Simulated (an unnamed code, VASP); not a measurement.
SnO in VASP and in the unnamed code

Contents of INCAR:

```
SYSTEM = SnO
  PREC = Accurate
  ENCUT = 520
  EDIFF = 1E-6
  ISMEAR = 0
  SIGMA = 0.05
  LREAL = .FALSE.
  LASPH = .TRUE.
  NELM = 120
  ALGO = Normal
  ISIF = 2
  LWAVE = .FALSE.
  LCHARG = .FALSE.
  LDIPOL = .TRUE.
  IDIPOL = 3
  DIPOL = 0.5 0.5 0.399
  GGA = PE
  IVDW = 12
  NBANDS = 50
  GGA_COMPAT = .FALSE.
  NELMDL = -8
```

The input KPOINTS:

```
regular mesh
0
G
  7 7 1
  0 0 0
```

POSCAR

```
SnO
1.0
    3.8201713480      0.0000000000      0.0000000000
    0.0000000000      3.8201713480      0.0000000000
    0.0000000000      0.0000000000     22.2260704682
Sn O
4 4
Direct
    0.5000000000      0.0000000000      0.2024649389
    0.0000000000      0.5000000000      0.3087831132
    0.3750000000      1.0000000000      0.4887519478
   -0.1250000000      1.5000000000      0.5950701221
    0.0000000000      0.0000000000      0.2556240261
    0.5000000000      0.5000000000      0.2556240261
   -0.1250000000      1.0000000000      0.5419110350
    0.3750000000      1.5000000000      0.5419110350
```

Input for the unnamed code:

```yaml
crystal:
  lattice:
    - [3.820171348, 0.0, 0.0]
    - [0.0, 3.820171348, 0.0]
    - [0.0, 0.0, 22.2260704682]
  atoms:
    - { symbol: Sn, position: [0.5, 0.0, 0.2024649389] }
    - { symbol: O, position: [0.0, 0.0, 0.2556240261] }
    - { symbol: O, position: [0.5, 0.5, 0.2556240261] }
    - { symbol: Sn, position: [0.0, 0.5, 0.3087831132] }
    - { symbol: Sn, position: [0.375, 1.0, 0.4887519478] }
    - { symbol: O, position: [-0.125, 1.0, 0.541911035] }
    - { symbol: O, position: [0.375, 1.5, 0.541911035] }
    - { symbol: Sn, position: [-0.125, 1.5, 0.5950701221] }
basis:
  ecutwfc: 420
kpoints:
  mp_grid: { grid: [7, 7, 1] }
hamiltonian:
  xc: pbe
  pseudopotentials: { kind: paw, paw: { folder: soft_1 } }
  dispersion: d3bj
scf:
  occupations: { method: gaussian, width: 0.05 }
output:
  forces: true
  eigenvalues: true
efield:
  axis: 3
  dipole_correction: true
  ramp_width: 0.04
```

Alike in both runs: task single point; functional PBE; dispersion D3(BJ); k mesh 7 × 7 × 1; occupations gaussian, width 0.05 eV; no spin polarisation.

|  | VASP | unnamed code |
| --- | --- | --- |
| version | VASP 6.6.1 | unnamed code |
| potentials or method | VASP PAW PBE potentials, release 64 (Sn_d, O) | scalar-relativistic, plane waves, PAW |
| plane-wave cutoff (eV) | 520 | 420 |
| valence electrons in the cell | 80 | 80 |

|  | VASP | unnamed code | unnamed code less VASP |
| --- | --- | --- | --- |
| gap on the k mesh at the Fermi level (eV) | 2.53 | 2.57 | +0.046 |
| least direct gap on the mesh (eV) | 2.55 | 2.59 | +0.044 |
| rms of the force components (eV/Å) | 0.059 | 0.028 | -0.0307 |

Run times:

|  | VASP | unnamed code |
| --- | --- | --- |
| wall time | not given | 25 s |
| run on | 1 core | 1 thread |
| processor | virtual AMD Turin | Arm Neoverse V2 |
| launch command | `mpirun -np 1 vasp_std > vasp.out` | `dft run input.yaml --threads 1 --pin off --max-ram 3072MiB --backend cpu --events-out ev --progress --plain --runs-dir out` |

Each run was timed once on a shared host, so it is rough. A time includes anything else that the run computed. The unnamed code was a development build. These times show the scale of the cost.
